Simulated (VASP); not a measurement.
Input of a VASP 6.6.1 run:

Contents of INCAR:

```
SYSTEM = Hf2BPCO2
PREC     = Accurate       ! precision mode
ENCUT    = 520            ! plane-wave cutoff, eV
EDIFF    = 1E-6           ! SCF threshold, eV
ISMEAR   = 0              ! smearing method
SIGMA    = 0.04           ! smearing width, eV
LREAL    = .False.        ! projectors in reciprocal space
LASPH    = .True.         ! aspherical terms in the spheres
NELM     = 120            ! most SCF steps
ALGO     = Normal         ! electronic algorithm
ISIF     = 2              ! what is computed and relaxed
LWAVE    = .False.        ! write WAVECAR
LCHARG   = .True.         ! write CHGCAR
LDIPOL   = .True.       
IDIPOL   = 3            
DIPOL    = 0.5 0.5 0.501
GGA      = PE             ! functional
IVDW     = 13             ! dispersion correction
LELF     = .True.         ! ELF
LVHAR    = .True.       
LVACPOTAV= .True.       
NBANDS   = 31             ! bands
GGA_COMPAT= .False.      
NELMDL   = -8
```

KPOINTS

```
regular mesh
0
Gamma
  12 12 1
  0 0 0
```

The input POSCAR:

```
Hf2BPCO2
1.0
    3.2329657027      0.0000000000      0.0000000000
   -1.6164828513      2.7998304281      0.0000000000
    0.0000000000      0.0000000000     22.7800000000
B P O Hf C
1 1 2 2 1
Direct
    0.3333333333      0.6666666667      0.3297853828
    0.6666666667      0.3333333333      0.3300437705
    0.0000000000      0.0000000000      0.4678405127
    0.3333333333      0.6666666667      0.6721913543
    0.3333333333      0.6666666667      0.5094033353
    0.0000000000      0.0000000000      0.6304680696
    0.6666666667      0.3333333333      0.5699251693
```

Potentials or basis: VASP PAW PBE potentials, release 64 (B, P, O, Hf_pv, C).

Command:

```sh
$ cat potpaw_PBE.64/B/POTCAR potpaw_PBE.64/P/POTCAR potpaw_PBE.64/O/POTCAR potpaw_PBE.64/Hf_pv/POTCAR potpaw_PBE.64/C/POTCAR > POTCAR
$ mpirun -np 1 vasp_std > vasp.out
```

**Question.** Estimate the largest force.

**Answer.** 0.190 eV/Å.

**Question.** Estimate the band gap on the k mesh.

**Answer.** 0.72 eV (least direct gap 0.87 eV).

**Question.** Estimate the dispersion energy per atom.

**Answer.** -0.180 eV.

Forces in eV/Å, atoms in the order of the input:
```
B    0.000  0.000 -0.001
P    0.000  0.000 -0.003
O    0.000  0.000  0.189
O    0.000  0.000 -0.190
Hf   0.000  0.000 -0.096
Hf   0.000  0.000  0.098
C    0.000  0.000  0.002
```

Caveat: semilocal functionals underestimate gaps, and a narrow one can read as zero; spin-orbit coupling is left out, which moves the levels of the heavy elements.

Cost: the PBE+D4 single point behind this (7 atoms in its input) needed 4.6 min of wall time on one MPI rank of Intel Xeon 8259CL. The host was shared, so the time is rough.
